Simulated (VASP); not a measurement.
# Al3Au (I4/mmm) in VASP: further runs, part 2 of 3

VASP 6.6.1. The steps go on from the part before.

## 3. Single point, PBEsol

This run uses another cell than the first one, of 14.09 Å³/atom.

Contents of INCAR:

```
PREC     = Accurate       # precision mode
ENCUT    = 520            # plane-wave cutoff, eV
EDIFF    = 1E-6           # SCF threshold, eV
ISMEAR   = -1             # smearing method
SIGMA    = 0.05           # smearing width, eV
LREAL    = F              # projectors in reciprocal space
LASPH    = T              # aspherical terms in the spheres
NELM     = 80             # most SCF steps
ALGO     = Normal         # electronic algorithm
ISIF     = 2              # what is computed and relaxed
LWAVE    = F              # write WAVECAR
LCHARG   = F              # write CHGCAR
GGA      = PS             # functional
NBANDS   = 18             # bands
```

Contents of KPOINTS:

```
regular mesh
0
Gamma
  9 9 9
```

Contents of POSCAR:

```
Al3Au
1.0
   -1.9178472017      1.9178472017      3.8306357219
    1.9178472017     -1.9178472017      3.8306357219
    1.9178472017      1.9178472017     -3.8306357219
Au Al
1 3
Direct
    0.0000000000      0.0000000000      0.0000000000
    0.5000000000      0.5000000000      0.0000000000
    0.2500000000      0.7500000000      0.5000000000
    0.7500000000      0.2500000000      0.5000000000
```

Potentials or basis: VASP PAW PBE potentials, release 64 (Au, Al).

Started as:

```sh
$ cat potpaw_PBE.64/Au/POTCAR potpaw_PBE.64/Al/POTCAR > POTCAR
$ mpirun -np 1 vasp_std > vasp.out
```

OUTCAR:

```text
PREC = Accurate
   ENCUT = 520
   EDIFF = 1E-6
   ISMEAR = -1
   LREAL = F
   LASPH = T
   NELM = 80
   ISIF = 2
   GGA = PS

 ion  position               nearest neighbor table
   1  0.000  0.000  0.000-   4 2.71   3 2.71   3 2.71   4 2.71   3 2.71   4 2.71   4 2.71   3 2.71
                             2 2.71   2 2.71   2 2.71   2 2.71
   2  0.500  0.500  0.000-   3 2.71   4 2.71   3 2.71   4 2.71   3 2.71   4 2.71   3 2.71   4 2.71
                             1 2.71   1 2.71   1 2.71   1 2.71
   3  0.250  0.750  0.500-   1 2.71   2 2.71   1 2.71   2 2.71   1 2.71   2 2.71   1 2.71   2 2.71
                             4 2.71   4 2.71   4 2.71   4 2.71
   4  0.750  0.250  0.500-   2 2.71   1 2.71   1 2.71   2 2.71   1 2.71   2 2.71   2 2.71   1 2.71
                             3 2.71   3 2.71   3 2.71   3 2.71

  LATTYP: Found a body centered tetragonal cell.
 ALAT       =     3.8356944034
 C/A-ratio  =     1.9973623125

  Lattice vectors:

 A1 = (  -1.9178472017,   1.9178472017,   3.8306357219)
 A2 = (   1.9178472017,  -1.9178472017,   3.8306357219)
 A3 = (   1.9178472017,   1.9178472017,  -3.8306357219)

Analysis of symmetry for initial positions (statically):
=====================================================================
[... 179 lines left out ...]
 fundamental gap:      0.0606382497
 Fermi energy:        10.9160802758

 k-point     1 :       0.0000    0.0000    0.0000
  band No.  band energies     occupation
      1      -1.7486      2.00000
      2       3.7236      2.00000
      3       3.8831      2.00000
      4       4.1219      2.00000
      5       4.1219      2.00000
      6       4.7497      2.00000
[... 481 lines left out ...]
      5       4.3275      2.00000
      6       5.1280      2.00000
[... 10 lines left out ...]
     17      21.1487      0.00000
     18      22.1801      0.00000

 [... further k-points ...]

------------------------ aborting loop because EDIFF is reached ----------------------------------------

  FORCE on cell =-STRESS in cart. coord.  units (eV):
  Direction    XX          YY          ZZ          XY          YZ          ZX
  --------------------------------------------------------------------------------------
  -------------------------------------------------------------------------------------
  Total        7.0079937      7.0079937      7.0158549      0.0000000      0.0000000      0.0000000
  in kB      199.2257330    199.2257330    199.4492128      0.0000000      0.0000000      0.0000000
  external PRESSURE =     199.3002263 kB  Pullay stress =       0.0000000 kB

 VOLUME and BASIS-vectors are now :
 -----------------------------------------------------------------------------
  energy-cutoff  :      520.00
  volume of cell :       56.36
      direct lattice vectors                 reciprocal lattice vectors
    -1.917847202  1.917847202  3.830635722     0.000000000  0.260708986  0.130526637
     1.917847202 -1.917847202  3.830635722     0.260708986  0.000000000  0.130526637
     1.917847202  1.917847202 -3.830635722     0.260708986  0.260708986  0.000000000

 POSITION                                       TOTAL-FORCE (eV/Angst)
 -----------------------------------------------------------------------------------
      0.00000      0.00000      0.00000        -0.000000      0.000000      0.000000
      0.00000      0.00000      3.83064        -0.000000      0.000000      0.000000
      1.91785      0.00000      1.91532        -0.000000     -0.000000      0.000000
      0.00000      1.91785      1.91532         0.000000     -0.000000     -0.000000
 -----------------------------------------------------------------------------------
    total drift:                               -0.000000      0.000000      0.000000

  FREE ENERGIE OF THE ION-ELECTRON SYSTEM (eV)
  ---------------------------------------------------
  free  energy   TOTEN  =       -16.2951157195 eV

  energy  without entropy=      -16.2875163641  energy(sigma->0) =      -16.29131604
```

OSZICAR:

```text
N       E                     dE             d eps       ncg     rms          rms(c)
DAV:   1     0.600678940459E+02    0.60068E+02   -0.86564E+03  2780   0.967E+02
DAV:   2    -0.163151804174E+02   -0.76383E+02   -0.72289E+02  3078   0.177E+02
DAV:   3    -0.183363651437E+02   -0.20212E+01   -0.19963E+01  3432   0.261E+01
DAV:   4    -0.183492881327E+02   -0.12923E-01   -0.12916E-01  3126   0.234E+00
DAV:   5    -0.183494185741E+02   -0.13044E-03   -0.13044E-03  3272   0.255E-01    0.131E+01
DAV:   6    -0.165292670229E+02    0.18202E+01   -0.10198E+01  2854   0.299E+01    0.102E+01
DAV:   7    -0.163416713196E+02    0.18760E+00   -0.71102E-01  2828   0.893E+00    0.447E+00
DAV:   8    -0.163015614215E+02    0.40110E-01   -0.59105E-02  3022   0.170E+00    0.793E-01
DAV:   9    -0.162951102531E+02    0.64512E-02   -0.13364E-02  2944   0.124E+00    0.149E-01
DAV:  10    -0.162951270382E+02   -0.16785E-04   -0.51014E-04  3078   0.184E-01    0.914E-02
DAV:  11    -0.162951177259E+02    0.93123E-05   -0.76401E-06  3254   0.205E-02    0.208E-02
DAV:  12    -0.162951159873E+02    0.17386E-05   -0.80352E-07  1704   0.675E-03    0.672E-03
DAV:  13    -0.162951157195E+02    0.26788E-06   -0.33372E-07  1548   0.622E-03
   1 F= -.16295116E+02 E0= -.16291316E+02  d E =-.759936E-02
```

stdout:

```text
POSCAR found type information on POSCAR AuAl
 POSCAR found :  2 types and       4 ions
 scaLAPACK will be used
 -----------------------------------------------------------------------------
|                                                                             |
|                                                                             |
|     You enforced a specific xc type in the INCAR file but a different       |
|     I HOPE YOU KNOW WHAT YOU ARE DOING!                                     |
|                                                                             |
 -----------------------------------------------------------------------------

 LDA part: xc-table for (Slater+PW92), standard interpolation
 POSCAR, INCAR and KPOINTS ok, starting setup
 FFT: planning ... GRIDC
 FFT: planning ... GRID_SOFT
 FFT: planning ... GRID
 WAVECAR not read
 entering main loop
```

Run time: 39 s. Hardware: 1 thread of Intel Xeon 6975P-C (Granite Rapids), shared host; peak memory 0.24 GiB.

Results:

```
Free energy            : -16.2951 eV
Pressure               : 19.9 GPa
Band gap on the k mesh : zero (bands 10 and 11 overlap by 3.08 eV)
```

Levels at points of the mesh, in eV from the Fermi level:
| k point | band 7 | band 8 | band 9 | band 10 | band 11 | band 12 | band 13 | band 14 |
| --- | --- | --- | --- | --- | --- | --- | --- | --- |
| (0.00, 0.00, 0.00) | -3.10 | -0.26 | -0.26 | 0.44 | 0.71 | 1.01 | 1.01 | 1.43 |

Caveat: the cell stands under pressure; the PAW data sets were made with another functional, which shifts forces and pressure a little; spin-orbit coupling is left out, which moves the levels of the heavy elements.

## 4. Single point, PBEsol

This run uses another cell than the first one, of 14.96 Å³/atom.

Contents of INCAR:

```
PREC     = Accurate       # precision mode
ENCUT    = 520            # plane-wave cutoff, eV
EDIFF    = 1E-7           # SCF threshold, eV
ISMEAR   = -1             # smearing method
SIGMA    = 0.05           # smearing width, eV
LREAL    = False          # projectors in reciprocal space
LASPH    = True           # aspherical terms in the spheres
NELM     = 60             # most SCF steps
ALGO     = Fast           # electronic algorithm
ISIF     = 2              # what is computed and relaxed
LWAVE    = False          # write WAVECAR
LCHARG   = False          # write CHGCAR
GGA      = PS             # functional
NBANDS   = 18             # bands
```

Contents of KPOINTS:

```
Automatic mesh
0
Gamma
  9 9 9
```

Contents of POSCAR:

```
Al3Au
1.0
   -1.9569471404      1.9569471404      3.9057127381
    1.9569471404     -1.9569471404      3.9057127381
    1.9569471404      1.9569471404     -3.9057127381
Au Al
1 3
Direct
    0.0000000000      0.0000000000      0.0000000000
    0.5000000000      0.5000000000      0.0000000000
    0.2500000000      0.7500000000      0.5000000000
    0.7500000000      0.2500000000      0.5000000000
```

Started as:

```sh
$ cat potpaw_PBE.64/Au/POTCAR potpaw_PBE.64/Al/POTCAR > POTCAR
$ mpirun -np 1 vasp_std > vasp.out
```

It took 54 s on 1 thread of Intel Xeon 6975P-C (Granite Rapids), shared host; peak memory 0.25 GiB.

The run converged. Its results:

- Free energy: -16.6134 eV
- Pressure: 9.9 GPa
- Band gap on the k mesh: zero (bands 10 and 11 overlap by 3.09 eV)

Levels at points of the mesh, in eV from the Fermi level:
```
           k point  band 8  band 9  band 10  band 11  band 12  band 13
(0.00, 0.00, 0.00)   -0.15   -0.15     0.60     0.61     0.95     0.95
```

Caveat: the cell stands under pressure; the PAW data sets were made with another functional, which shifts forces and pressure a little; spin-orbit coupling is left out, which moves the levels of the heavy elements.

## 5. Single point, PBEsol

This run uses another cell than the first one, of 15.51 Å³/atom.

Contents of INCAR:

```
  ALGO = Fast
  EDIFF = 1E-6
  ENCUT = 520
  GGA = PS
  ISIF = 2
  ISMEAR = -1
  LASPH = True
  LCHARG = False
  LREAL = False
  LWAVE = False
  NBANDS = 18
  NELM = 60
  PREC = Accurate
  SIGMA = 0.05
```

Contents of KPOINTS:

```
k-points
0
Gamma
  9 9 9
```

Contents of POSCAR:

```
Al3Au
1.0
   -1.9808287753      1.9808287753      3.9519988255
    1.9808287753     -1.9808287753      3.9519988255
    1.9808287753      1.9808287753     -3.9519988255
Au Al
1 3
Direct
    0.0000000000      0.0000000000      0.0000000000
    0.5000000000      0.5000000000      0.0000000000
    0.2500000000      0.7500000000      0.5000000000
    0.7500000000      0.2500000000      0.5000000000
```

Potentials or basis: VASP PAW PBE potentials, release 64 (Au, Al).

Started as:

```sh
$ cat potpaw_PBE.64/Au/POTCAR potpaw_PBE.64/Al/POTCAR > POTCAR
$ mpirun -np 1 vasp_std > vasp.out
```

OUTCAR:

```text
EDIFF = 1E-6
   ENCUT = 520
   GGA = PS
   ISIF = 2
   ISMEAR = -1
   LASPH = True
   LREAL = False
   NELM = 60
   PREC = Accurate

 ion  position               nearest neighbor table
   1  0.000  0.000  0.000-   4 2.80   3 2.80   3 2.80   4 2.80   3 2.80   4 2.80   4 2.80   3 2.80
                             2 2.80   2 2.80   2 2.80   2 2.80
   2  0.500  0.500  0.000-   3 2.80   4 2.80   3 2.80   4 2.80   3 2.80   4 2.80   3 2.80   4 2.80
                             1 2.80   1 2.80   1 2.80   1 2.80
   3  0.250  0.750  0.500-   1 2.80   2 2.80   1 2.80   2 2.80   1 2.80   2 2.80   1 2.80   2 2.80
[... 709 lines left out ...]
  --------------------------------------------------------------------------------------
  -------------------------------------------------------------------------------------
  Total        1.8970438      1.8970438      1.9094867      0.0000000     -0.0000000      0.0000000
  in kB       49.0023901     49.0023901     49.3238033      0.0000000     -0.0000000      0.0000000
  external PRESSURE =      49.1095278 kB  Pullay stress =       0.0000000 kB

 VOLUME and BASIS-vectors are now :
 -----------------------------------------------------------------------------
  energy-cutoff  :      520.00
  volume of cell :       62.03
      direct lattice vectors                 reciprocal lattice vectors
    -1.980828775  1.980828775  3.951998826     0.000000000  0.252419596  0.126518256
     1.980828775 -1.980828775  3.951998826     0.252419596  0.000000000  0.126518256
     1.980828775  1.980828775 -3.951998826     0.252419596  0.252419596  0.000000000

 POSITION                                       TOTAL-FORCE (eV/Angst)
 -----------------------------------------------------------------------------------
      0.00000      0.00000      0.00000         0.000000      0.000000      0.000000
      0.00000      0.00000      3.95200         0.000000      0.000000      0.000000
      1.98083      0.00000      1.97600        -0.000000     -0.000000      0.000000
      0.00000      1.98083      1.97600         0.000000     -0.000000     -0.000000
 -----------------------------------------------------------------------------------
    total drift:                               -0.000000      0.000000      0.000000

  FREE ENERGIE OF THE ION-ELECTRON SYSTEM (eV)
  ---------------------------------------------------
  free  energy   TOTEN  =       -16.7142453586 eV

  energy  without entropy=      -16.7046648811  energy(sigma->0) =      -16.70945512
```

stdout:

```text
POSCAR found type information on POSCAR AuAl
 POSCAR found :  2 types and       4 ions
 scaLAPACK will be used
 -----------------------------------------------------------------------------
|                                                                             |
|                                                                             |
|     You enforced a specific xc type in the INCAR file but a different       |
|     I HOPE YOU KNOW WHAT YOU ARE DOING!                                     |
|                                                                             |
 -----------------------------------------------------------------------------

 LDA part: xc-table for (Slater+PW92), standard interpolation
 POSCAR, INCAR and KPOINTS ok, starting setup
 FFT: planning ... GRIDC
 FFT: planning ... GRID_SOFT
 FFT: planning ... GRID
 WAVECAR not read
 entering main loop
```

Run time: 46 s. Hardware: 1 thread of Intel Xeon 6975P-C (Granite Rapids), shared host; peak memory 0.25 GiB.

Results:

```yaml
Free_energy: -16.7142 eV
Pressure: 4.9 GPa
Band_gap_on_the_k_mesh: zero (bands 10 and 11 overlap by 3.09 eV)
```

Caveat: the cell stands under pressure; the PAW data sets were made with another functional, which shifts forces and pressure a little; spin-orbit coupling is left out, which moves the levels of the heavy elements.

(Part 2 of 3 ends here.)

The gap in the log of VASP goes by the Fermi energy; the results here count the filled bands.